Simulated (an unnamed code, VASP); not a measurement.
**One calculation of CdS, two programs**

Contents of POSCAR:

```
CdS
1.0
    0.0000000000      2.8804305462      3.0234619263
    2.8804305462      0.0000000000      3.0234619263
    2.8804305462      2.8804305462      0.0000000000
Cd S
1 1
Direct
    0.0000000000      0.0000000000      0.0000000000
    0.2500000000      0.2500000000      0.2500000000
```

INCAR.step1

```
ALGO = Normal
EDIFF = 1E-4
ENCUT = 520
GGA = PE
GGA_COMPAT = False
ISMEAR = -1
LASPH = True
LCHARG = False
LREAL = False
LSORBIT = True
LWAVE = True
MAGMOM = 0 0 0 0 0 0
NBANDS = 30
NELM = 150
PREC = Accurate
SIGMA = 0.02
```

Contents of INCAR.step2:

```
ALGO = Normal
EDIFF = 1E-6
ENCUT = 520
GGA_COMPAT = False
ISIF = 2
ISMEAR = -1
ISTART = 1
LASPH = True
LCHARG = False
LMIXTAU = True
LORBIT = 11
LORBMOM = True
LREAL = False
LSORBIT = True
LWAVE = False
MAGMOM = 0 0 0 0 0 0
METAGGA = R2SCAN
NBANDS = 30
NELM = 150
PREC = Accurate
SIGMA = 0.02
```

The input KPOINTS:

```
k-points
0
Gamma
  8 8 8
```

Input for the unnamed code:

```yaml
crystal:
  lattice:
    - [0.0, 2.8804305462, 3.0234619263]
    - [2.8804305462, 0.0, 3.0234619263]
    - [2.8804305462, 2.8804305462, 0.0]
  atoms:
    - { symbol: Cd, position: [0.0, 0.0, 0.0] }
    - { symbol: S, position: [0.25, 0.25, 0.25] }
kpoints:
  mp_grid: { grid: [8, 8, 8] }
  band_path:
    path:
      - [0.0, 0.0, 0.0]
      - [-0.5, -0.5, 0.0]
      - [-0.375, -0.375, 0.25]
      - [-0.375, 0.0, 0.375]
      - [0.0, 0.0, 0.5]
      - [-0.5, -0.25, 0.25]
    npoints: 1
hamiltonian:
  xc: r2scan
scf:
  occupations: { method: fermi_dirac, width: 0.02 }
  n_extra_bands: 8
magnetization:
  noncollinear: true
  spin_orbit: true
output:
  forces: true
  stress: true
  eigenvalues: true
  write_density: true
  write_potential: true
  elf: true
  volumetric_format: npy
```

Change from the starting cell: epitaxial_xy strain -2.0%.

Alike in both runs: task single point; functional r2SCAN; k mesh 8 × 8 × 8; occupations fermi-dirac, width 0.02 eV; non-collinear spin, spin-orbit coupling.

|  | VASP | unnamed code |
| --- | --- | --- |
| version | VASP 6.6.1 | unnamed code |
| potentials or method | VASP PAW PBE potentials, release 64 (Cd, S) | plane waves, PAW |
| plane-wave cutoff (eV) | 520 | 500 |
| valence electrons in the cell | 18 | 26 |

|  | VASP | unnamed code | unnamed code less VASP |
| --- | --- | --- | --- |
| pressure (GPa) | 0.9 | 0.6 | -0.33 |
| traceless stress, the component that is largest in VASP (GPa) | -0.64 | -0.65 | -0.011 |

VASP's potentials were made for PBE, not for r2SCAN. With one functional, cell and mesh, what is left measures potentials, basis and numerics. VASP's potentials hold 18 valence electrons a cell and the unnamed code's 26, so a difference there can come from the potentials and not from the codes.

Cost of the runs:

|  | unnamed code | VASP |
| --- | --- | --- |
| wall time | 20 s | not given |
| run on | 2 threads | 1 core |
| processor | AMD EPYC 7R13 (Zen 3) | virtual AMD Turin |
| GPUs | 1 NVIDIA H100 GPU | none |
| launch command | not recorded | `mpirun -np 1 vasp_ncl > vasp.out` |

Each time is that of a single run on a shared host, so it is rough. A run may also have computed things that aren't shown. The unnamed code was a development build. These times show the scale of the cost.
